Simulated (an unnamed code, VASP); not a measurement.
Ru: VASP beside the unnamed code

The input INCAR:

```
  PREC = Accurate
  ENCUT = 520
  EDIFF = 1E-6
  ISMEAR = -1
  SIGMA = 0.1
  LREAL = False
  LASPH = True
  NELM = 100
  ALGO = Normal
  ISIF = 2
  LWAVE = False
  LCHARG = False
  NBANDS = 13
```

Contents of KPOINTS:

```
Automatic mesh
0
Gamma
  17 17 17
```

Contents of POSCAR:

```
Ru
1.0
   -1.4800780578      1.4800780578      1.4800780578
    1.4800780578     -1.4800780578      1.4800780578
    1.4800780578      1.4800780578     -1.4800780578
Ru
1
Direct
    0.0000000000      0.0000000000      0.0000000000
```

Input for the unnamed code:

```yaml
crystal:
  lattice:
    - [-1.4800780578, 1.4800780578, 1.4800780578]
    - [1.4800780578, -1.4800780578, 1.4800780578]
    - [1.4800780578, 1.4800780578, -1.4800780578]
  atoms:
    - { symbol: Ru, position: [0.0, 0.0, 0.0] }
hamiltonian:
  xc: lda
  pseudopotentials:
    kind: paw
    paw:
      Ru: "pseudopotentials/Ru.paw"
basis:
  ecutwfc: 420
  fft_grid_basis: typed
kpoints:
  mp_grid: { grid: [17, 17, 17], shift: [0, 0, 0] }
magnetization:
  spin_polarized: false
scf:
  occupations: { method: fermi_dirac, width: 0.1 }
  lower_state_search: "off"
output:
  stress: true
  write_density: true
  write_potential: true
  elf: true
  volumetric_format: npy
```

Alike in both runs: task single point; functional LDA; k mesh 17 × 17 × 17; occupations fermi-dirac, width 0.1 eV; no spin polarisation.

|  | VASP | unnamed code |
| --- | --- | --- |
| version | VASP 6.6.1 | unnamed code |
| potentials or method | VASP PAW LDA potentials, release 64 (Ru_pv), cutoff 520 eV | plane waves (420 eV) with PAW, scalar-relativistic |
| valence electrons in the cell | 14 | 16 |

The unnamed code gave:

| Property | Result |
| --- | --- |
| pressure (GPa) | 15.0 |

Task: Estimate VASP's values.

Result: Pressure (GPa): 16.1.

LDA's correlation is that of Perdew and Zunger in VASP and of Perdew and Wang (1992) in the unnamed code. VASP's potentials hold 14 valence electrons a cell and the unnamed code's 16, so a difference there can come from the potentials and not from the codes.

How long it took:

- unnamed code: 1.3 s of wall time on 2 threads of an Arm Neoverse V1.

Each run was timed once on a shared host, so it is rough. A time includes anything else that the run computed. The unnamed code was a development build.
